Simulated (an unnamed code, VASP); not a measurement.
**One calculation of GaN, two programs**

```
Ga N
1.0
     3.15181    0.00000    0.00000
    -1.57591    2.72955    0.00000
     0.00000    0.00000    5.11271
Ga N
2 2
Direct
  0.33333 0.66667 0.99930
  0.66667 0.33333 0.49930
  0.33333 0.66667 0.37570
  0.66667 0.33333 0.87570
```

Change from the starting cell: z stretched by -0.5 %, x and y held, PAW files.

Alike in both runs: task relaxation of the atoms; functional LDA; k mesh 8 × 8 × 4; no spin polarisation.

```csv
,VASP,unnamed code
version,VASP 6.6.1,unnamed code
potentials or method,"VASP PAW LDA potentials, release 64 (Ga_d, N)","PAW with the unnamed code's default frozen-core files, scalar-relativistic"
plane-wave cutoff (eV),520,420
occupations,"gaussian, width 0.01 eV",fixed
valence electrons in the cell,36,36
```

VASP gave:

| Property | Result |
| --- | --- |
| gap on the k mesh at the Fermi level, each at its own relaxed structure (eV) | 2.20 |

Q: What did the unnamed code give for the same quantities?

A: gap on the k mesh at the Fermi level, each at its own relaxed structure (eV): 2.18.

LDA's correlation is that of Perdew and Zunger in VASP and of Perdew and Wang (1992) in the unnamed code.

Cost of the runs:

- unnamed code: 5 s of wall time on 2 threads of an Arm Neoverse V1, started by `dft run input.yaml --threads 2 --pin off --max-ram 6144MiB --backend cpu --events-out ev --progress --plain --runs-dir out`.

Each time is that of a single run on a host shared with other jobs, which can slow it. The unnamed code's time covers its whole relaxation, of 3 steps. The unnamed code was a development build.
